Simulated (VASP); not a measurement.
# TiN (Fm-3m) in VASP: single point with PBEsol

Aim: the single point of TiN with PBEsol.

Program: VASP 6.6.1. These are calculated values, not measurements. Logs are shortened: lines on timing, memory, paths and dates and some standing lists are left out, and cuts for length are marked.

### Step 1. The cell of the first run

It takes space group Fm-3m (No. 225, cubic). The conventional cell has a = 4.238 Å, b = 4.238 Å, c = 4.238 Å, α = 90.00°, β = 90.00°, γ = 90.00°. Ti (site symmetry m-3m) has 6 N at 2.12 Å within 2.8 Å. Within 2.8 Å of N (site symmetry m-3m) lie 6 Ti at 2.12 Å.

### Step 2. Single point, PBEsol, collinear spin

The input, INCAR:

```
  PREC = Accurate
  ENCUT = 600
  EDIFF = 1E-6
  ISMEAR = 0
  SIGMA = 0.1
  LREAL = False
  LASPH = True
  NELM = 200
  ALGO = Normal
  ISIF = 2
  LWAVE = False
  LCHARG = False
  ISPIN = 2
  MAGMOM = 1 0
  LORBIT = 11
  LMAXMIX = 4
  GGA = PS
  NBANDS = 20
  GGA_COMPAT = False
```

The input, KPOINTS:

```
regular mesh
0
Gamma
  8 8 8
```

The input, POSCAR:

```
TiN
1.0
    0.0000000000      2.1190000000      2.1190000000
    2.1190000000      0.0000000000      2.1190000000
    2.1190000000      2.1190000000      0.0000000000
Ti N
1 1
Direct
    0.0000000000      0.0000000000      0.0000000000
    0.5000000000      0.5000000000      0.5000000000
```

Potentials or basis: VASP PAW PBE potentials, release 64 (Ti_sv, N).

Launch:

```sh
$ cat potpaw_PBE.64/Ti_sv/POTCAR potpaw_PBE.64/N/POTCAR > POTCAR
$ mpirun -np 1 vasp_std > vasp.out
```

OUTCAR:

```text
PREC = Accurate
   ENCUT = 600
   EDIFF = 1E-6
   ISMEAR = 0
   LREAL = False
   LASPH = True
   NELM = 200
   ISIF = 2
   ISPIN = 2
   LORBIT = 11
   GGA = PS

 ion  position               nearest neighbor table
   1  0.000  0.000  0.000-   2 2.12   2 2.12   2 2.12   2 2.12   2 2.12   2 2.12
   2  0.500  0.500  0.500-   1 2.12   1 2.12   1 2.12   1 2.12   1 2.12   1 2.12

  LATTYP: Found a face centered cubic cell.
 ALAT       =     4.2380000000

  Lattice vectors:

 A1 = (   0.0000000000,   2.1190000000,   2.1190000000)
 A2 = (   2.1190000000,   0.0000000000,   2.1190000000)
 A3 = (   2.1190000000,   2.1190000000,   0.0000000000)

Analysis of symmetry for initial positions (statically):
=====================================================================
 Subroutine PRICEL returns:
 Original cell was already a primitive cell.

 Routine SETGRP: Setting up the symmetry group for a
 face centered cubic supercell.

 Subroutine GETGRP returns: Found 48 space group operations
 (whereof 48 operations were pure point group operations)
 out of a pool of 48 trial point group operations.

The static configuration has the point symmetry O_h .

Analysis of symmetry for dynamics (positions and initial velocities):
=====================================================================
 Subroutine PRICEL returns:
 Original cell was already a primitive cell.

 Routine SETGRP: Setting up the symmetry group for a
 face centered cubic supercell.

 Subroutine GETGRP returns: Found 48 space group operations
 (whereof 48 operations were pure point group operations)
 out of a pool of 48 trial point group operations.

The dynamic configuration has the point symmetry O_h .

Analysis of structural, dynamic, and magnetic symmetry:
=====================================================================
 Subroutine PRICEL returns:
 Original cell was already a primitive cell.

 Routine SETGRP: Setting up the symmetry group for a
 face centered cubic supercell.

 Subroutine GETGRP returns: Found 48 space group operations
 (whereof 48 operations were pure point group operations)
 out of a pool of 48 trial point group operations.

The overall configuration has the point symmetry O_h .

 Subroutine INISYM returns: Found 48 space group operations
 (whereof 48 operations are pure point group operations),
 and found     1 'primitive' translations

----------------------------------------------------------------------------------------

                                     Primitive cell

  volume of cell :      19.0293

  direct lattice vectors                    reciprocal lattice vectors
     0.000000000  2.119000000  2.119000000    -0.235960359  0.235960359  0.235960359
     2.119000000  0.000000000  2.119000000     0.235960359 -0.235960359  0.235960359
     2.119000000  2.119000000  0.000000000     0.235960359  0.235960359 -0.235960359

  length of vectors
     2.996718539  2.996718539  2.996718539     0.408695330  0.408695330  0.408695330

  position of ions in fractional coordinates (direct lattice)
     0.000000000  0.000000000  0.000000000
     0.500000000  0.500000000  0.500000000

  ion indices of the primitive-cell ions
   primitive index   ion index
                 1           1
                 2           2

----------------------------------------------------------------------------------------

 KPOINTS: regular mesh

Automatic generation of k-mesh.
 Grid dimensions read from file:
 generate k-points for:    8    8    8

 Generating k-lattice:

  Cartesian coordinates                     Fractional coordinates (reciprocal lattice)
    -0.029495045  0.029495045  0.029495045     0.125000000  0.000000000  0.000000000
     0.029495045 -0.029495045  0.029495045     0.000000000  0.125000000  0.000000000
     0.029495045  0.029495045 -0.029495045     0.000000000  0.000000000  0.125000000

  Length of vectors
     0.051086916  0.051086916  0.051086916

  Shift w.r.t. Gamma in fractional coordinates (k-lattice)
     0.000000000  0.000000000  0.000000000

 Subroutine IBZKPT returns following result:
 ===========================================

 Found     29 irreducible k-points:

 Following reciprocal coordinates:
            Coordinates               Weight
  0.000000  0.000000  0.000000      1.000000
  0.125000  0.000000  0.000000      8.000000
  0.250000  0.000000  0.000000      8.000000
  0.375000  0.000000  0.000000      8.000000
  0.500000  0.000000  0.000000      4.000000
  0.125000  0.125000  0.000000      6.000000
[... 16 lines left out ...]
  0.500000  0.250000  0.125000     48.000000
 -0.375000  0.250000  0.125000     24.000000
 [... further k-points ...]
   k-points           NKPTS =     29   k-points in BZ     NKDIM =     29   number of bands    NBANDS=     20
   number of dos      NEDOS =    301   number of ions     NIONS =      2
   total plane-waves  NPLWV =  13824
   dimension x,y,z NGX =    24 NGY =   24 NGZ =   24
   dimension x,y,z NGXF=    48 NGYF=   48 NGZF=   48
   ions per type =               1   1
   NGX,Y,Z   is equivalent  to a cutoff of  13.31, 13.31, 13.31 a.u.
   NGXF,Y,Z  is equivalent  to a cutoff of  26.63, 26.63, 26.63 a.u.
 SYSTEM =  unknown system
   PREC   = accura    normal or accurate (medium, high low for compatibility)
   ISTART =      0    job   : 0-new  1-cont  2-samecut
   ICHARG =      2    charge: 1-file 2-atom 10-const
   ISPIN  =      2    spin polarized calculation?
   LNONCOLLINEAR =      F non collinear calculations
   LSORBIT =      F    spin-orbit coupling
   LASPH  =      T    aspherical Exc in radial PAW
   ENCUT  =  600.0 eV  44.10 Ry    6.64 a.u.   5.99  5.99  5.99*2*pi/ulx,y,z
   NELM   =    200;   NELMIN=  2; NELMDL= -5     # of ELM steps
   EDIFF  = 0.1E-05   stopping-criterion for ELM
   LREAL  =      F    real-space projection
   EDIFFG = 0.1E-04   stopping-criterion for IOM
   NSW    =      0    number of steps for IOM
   IBRION =     -1    ionic relax: 0-MD 1-quasi-New 2-CG
   NFREE  =      0    steps in history (QN), initial steepest desc. (CG)
   ISIF   =      2    stress and relaxation
   ISYM   =      2    0-nonsym 1-usesym 2-fastsym
   POTIM  = 0.5000    time-step for ionic-motion
   TEBEG  =    0.0;   TEEND  =   0.0 temperature during run
   PSTRESS=    0.0 pullay stress
   NELECT =      17.0000    total number of electrons
   NUPDOWN=      -1.0000    fix difference up-down
   EMIN   =  10.00;   EMAX   =-10.00  energy-range for DOS
   EFERMI =   0.00;   METHOD = LEGACY
   ISMEAR =     0;   SIGMA  =   0.10  broadening in eV -4-tet -1-fermi 0-gaus
   EFERMI_NEDOS =   21; number of points for ismear=-14 and -15
   IALGO  =     38    algorithm
   IMIX   =      4    mixing-type and parameters
     AMIX     =   0.40;   BMIX     =  1.00
     AMIX_MAG =   1.60;   BMIX_MAG =  1.00
  volume/ion in A,a.u.               =       9.51        64.21
  Fermi-wavevector in a.u.,A,eV,Ry     =   1.576704  2.979539 33.824024  2.485996
  Thomas-Fermi vector in A             =   2.677497
   LORBIT       =     11    0 simple, 1 ext, 2 COOP (PROOUT), +10 PAW based schemes
   GGA     = PS    functional components
   LHFCALC =     F    Hartree Fock is set to
   AEXX    =    0.0000 exact exchange contribution
   IVDW    =     0    specifies the selected vdW correction
   LEPSILON=     F    determine dielectric tensor
   LRPA    =     F    only Hartree local field effects (RPA)
 spin polarized calculation
 Gauss-broadening in eV      SIGMA  =   0.10
  energy-cutoff  :      600.00
  volume of cell :       19.03
 maximum number of plane-waves:       652
   NGX = 11   NGY = 11   NGZ = 11

 number of electron      17.0000002 magnetization      -0.0000650

 number of electron      17.0000002 magnetization       0.0000454

 Free energy of the ion-electron system (eV)
  ---------------------------------------------------
  ext. energy  EPLUGINS =         0.00000000
  ---------------------------------------------------
  free energy    TOTEN  =       -20.76479656 eV

  energy without entropy =      -20.75626480  energy(sigma->0) =      -20.76053068

 E-fermi :  11.3597     XC(G=0): -13.2367

 val. band max:       11.3565214399   @ k =   0.3750   0.1250   0.0000
 cond. band min:      11.3823578647   @ k =  -0.3750   0.3750   0.1250
 fundamental gap:      0.0258364248
 Fermi energy:        11.3597236237

 spin component 1

 k-point     1 :       0.0000    0.0000    0.0000
  band No.  band energies     occupation
      1     -46.2483      1.00000
      2     -22.3270      1.00000
      3     -22.3270      1.00000
      4     -22.3270      1.00000
      5      -5.7156      1.00000
      6       9.3175      1.00000
[... 12 lines left out ...]
     19      38.3499      0.00000
     20      38.3499      0.00000

 k-point     2 :       0.1250    0.0000    0.0000
  band No.  band energies     occupation
      1     -46.2337      1.00000
      2     -22.4290      1.00000
      3     -22.3355      1.00000
      4     -22.3355      1.00000
      5      -5.4125      1.00000
      6       7.9267      1.00000
[... 12 lines left out ...]
     19      35.8832      0.00000
     20      35.8832      0.00000

 k-point     3 :       0.2500    0.0000    0.0000
  band No.  band energies     occupation
      1     -46.1981      1.00000
      2     -22.6683      1.00000
      3     -22.3559      1.00000
      4     -22.3559      1.00000
      5      -4.6191      1.00000
      6       5.7791      1.00000
[... 12 lines left out ...]
     19      35.0855      0.00000
     20      35.0855      0.00000

 k-point     4 :       0.3750    0.0000    0.0000
  band No.  band energies     occupation
      1     -46.1623      1.00000
      2     -22.8989      1.00000
      3     -22.3761      1.00000
      4     -22.3761      1.00000
      5      -3.6770      1.00000
      6       3.9732      1.00000
[... 429 lines left out ...]
 k-point    23 :       0.5000    0.2500    0.1250
  band No.  band energies     occupation
      1     -46.1431      1.00000
      2     -22.8316      1.00000
      3     -22.5336      1.00000
      4     -22.4209      1.00000
      5      -3.7452      1.00000
      6       4.4134      1.00000
[... 12 lines left out ...]
     19      36.1981      0.00000
     20      37.6826      0.00000

 k-point    24 :      -0.3750    0.2500    0.1250
  band No.  band energies     occupation
      1     -46.1311      1.00000
      2     -22.8835      1.00000
      3     -22.5491      1.00000
      4     -22.4402      1.00000
      5      -3.5148      1.00000
      6       4.1772      1.00000
[... 12 lines left out ...]
     19      34.5621      0.00000
     20      38.6454      0.00000

 [... further k-points ...]

 spin component 2

 k-point     1 :       0.0000    0.0000    0.0000
  band No.  band energies     occupation
      1     -46.2483      1.00000
      2     -22.3270      1.00000
      3     -22.3270      1.00000
      4     -22.3270      1.00000
      5      -5.7155      1.00000
      6       9.3175      1.00000
[... 12 lines left out ...]
     19      38.3500      0.00000
     20      38.3500      0.00000

 k-point     2 :       0.1250    0.0000    0.0000
  band No.  band energies     occupation
      1     -46.2337      1.00000
      2     -22.4290      1.00000
      3     -22.3355      1.00000
      4     -22.3355      1.00000
      5      -5.4124      1.00000
      6       7.9268      1.00000
[... 12 lines left out ...]
     19      35.8833      0.00000
     20      35.8833      0.00000

 k-point     3 :       0.2500    0.0000    0.0000
  band No.  band energies     occupation
      1     -46.1981      1.00000
      2     -22.6684      1.00000
      3     -22.3559      1.00000
      4     -22.3559      1.00000
      5      -4.6191      1.00000
      6       5.7791      1.00000
[... 12 lines left out ...]
     19      35.0856      0.00000
     20      35.0856      0.00000

 k-point     4 :       0.3750    0.0000    0.0000
  band No.  band energies     occupation
      1     -46.1623      1.00000
      2     -22.8989      1.00000
      3     -22.3762      1.00000
      4     -22.3762      1.00000
      5      -3.6769      1.00000
      6       3.9733      1.00000
[... 429 lines left out ...]
 k-point    23 :       0.5000    0.2500    0.1250
  band No.  band energies     occupation
      1     -46.1431      1.00000
      2     -22.8316      1.00000
      3     -22.5337      1.00000
      4     -22.4209      1.00000
      5      -3.7451      1.00000
      6       4.4135      1.00000
[... 12 lines left out ...]
     19      36.1982      0.00000
     20      37.6828      0.00000

 k-point    24 :      -0.3750    0.2500    0.1250
  band No.  band energies     occupation
      1     -46.1311      1.00000
      2     -22.8835      1.00000
      3     -22.5491      1.00000
      4     -22.4402      1.00000
      5      -3.5147      1.00000
      6       4.1773      1.00000
[... 12 lines left out ...]
     19      34.5622      0.00000
     20      38.6454      0.00000

 [... further k-points ...]

------------------------ aborting loop because EDIFF is reached ----------------------------------------

  FORCE on cell =-STRESS in cart. coord.  units (eV):
  Direction    XX          YY          ZZ          XY          YZ          ZX
  --------------------------------------------------------------------------------------
  -------------------------------------------------------------------------------------
  Total       -0.7575636     -0.7575636     -0.7575636      0.0000000      0.0000000      0.0000000
  in kB      -63.7832774    -63.7832774    -63.7832774      0.0000000      0.0000000      0.0000000
  external PRESSURE =     -63.7832774 kB  Pullay stress =       0.0000000 kB

 VOLUME and BASIS-vectors are now :
 -----------------------------------------------------------------------------
  energy-cutoff  :      600.00
  volume of cell :       19.03
      direct lattice vectors                 reciprocal lattice vectors
     0.000000000  2.119000000  2.119000000    -0.235960359  0.235960359  0.235960359
     2.119000000  0.000000000  2.119000000     0.235960359 -0.235960359  0.235960359
     2.119000000  2.119000000  0.000000000     0.235960359  0.235960359 -0.235960359

 POSITION                                       TOTAL-FORCE (eV/Angst)
 -----------------------------------------------------------------------------------
      0.00000      0.00000      0.00000         0.000000      0.000000      0.000000
      2.11900      2.11900      2.11900         0.000000      0.000000      0.000000
 -----------------------------------------------------------------------------------
    total drift:                                0.000000     -0.000000     -0.000000

  FREE ENERGIE OF THE ION-ELECTRON SYSTEM (eV)
  ---------------------------------------------------
  free  energy   TOTEN  =       -20.7647965565 eV

  energy  without entropy=      -20.7562648039  energy(sigma->0) =      -20.76053068

 total charge

# of ion       s       p       d       tot
------------------------------------------
    1        2.186   6.233   1.984  10.402
    2        1.237   2.485   0.000   3.721
--------------------------------------------------
tot          3.423   8.718   1.984  14.124

 magnetization (x)

# of ion       s       p       d       tot
------------------------------------------
    1        0.000  -0.000  -0.000  -0.000
    2       -0.000   0.000   0.000   0.000
--------------------------------------------------
tot         -0.000   0.000  -0.000  -0.000
```

It took 16 s on 1 thread of Intel Xeon 8481C, shared host; peak memory 0.16 GiB.

Results:

| Property | Result |
| --- | --- |
| Free energy | -20.7648 eV |
| Pressure | -6.4 GPa |
| Net moment | 0.00 μB per cell |
| Valence electrons inside the program's atomic spheres | Ti 10.40; N 3.72 |

Levels at points of the mesh, in eV from the Fermi level:
Spin up:
```tsv
k point	band 7	band 8	band 9	band 10	band 11	band 12
(0.00, 0.00, 0.00)	-2.04	-2.04	-0.64	-0.64	-0.64	0.57
(0.50, 0.00, 0.00)	-5.52	-5.52	1.70	1.70	2.38	5.79
(0.50, 0.50, 0.00)	-3.24	-3.24	-3.13	1.65	2.42	2.42
```
Spin down:
```tsv
k point	band 6	band 7	band 8	band 9	band 10	band 11	band 12	band 13
(0.00, 0.00, 0.00)	-2.04	-2.04	-2.04	-0.64	-0.64	-0.64	0.57	0.57
(0.50, 0.00, 0.00)	-8.15	-5.52	-5.52	1.70	1.70	2.38	5.79	5.79
(0.50, 0.50, 0.00)	-5.86	-3.24	-3.24	-3.13	1.65	2.42	2.42	3.66
```

Caveat: the cell stands under tension; the PAW data sets were made with another functional, which shifts forces and pressure a little.
